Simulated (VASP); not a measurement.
A run of VASP 6.6.1 is set up as follows.

File INCAR:

```
SYSTEM = MgN2O
  ALGO = Normal
  DIPOL = 0.5 0.5 0.326
  EDIFF = 1E-6
  ENCUT = 520
  GGA = PE
  GGA_COMPAT = .False.
  IDIPOL = 3
  ISIF = 2
  ISMEAR = 0
  IVDW = 12
  LASPH = .True.
  LCHARG = .False.
  LDIPOL = .True.
  LREAL = .False.
  LWAVE = .False.
  NBANDS = 17
  NELM = 120
  NELMDL = -8
  PREC = Accurate
  SIGMA = 0.05
```

File KPOINTS:

```
k-points
0
Gamma
  9 9 1
  0 0 0
```

POSCAR

```
MgN2O
1.0
    3.2945171183      0.0000000000      0.0000000000
   -1.6472585592      2.8531355176      0.0000000000
    0.0000000000      0.0000000000     18.8000000000
Mg O N
1 1 2
Direct
    0.3333333333      0.6666666667      0.2127659574
    0.6666666667      0.3333333333      0.2127659574
    0.8333333333      1.0000000000      0.4095744681
    0.8333333333      1.0000000000      0.4680851064
```

Potentials or basis: VASP PAW PBE potentials, release 64 (Mg, O, N).

Launch:

```sh
$ cat potpaw_PBE.64/Mg/POTCAR potpaw_PBE.64/O/POTCAR potpaw_PBE.64/N/POTCAR > POTCAR
$ mpirun -np 1 vasp_std > vasp.out
```

(1) Predict the largest force.

(2) What does it give for the band gap on the k mesh?

Results:

(1) 2.086 eV/Å.

(2) 2.17 eV (least direct gap 2.28 eV).

Caveat: the standard files for N, O and F lose accuracy on very short bonds.

The PBE+D3(BJ) single point behind this (4 atoms in its input) took 3.7 min (wall time) on one MPI rank of Intel Xeon 8481C. The host was shared with other jobs, which can slow a run.
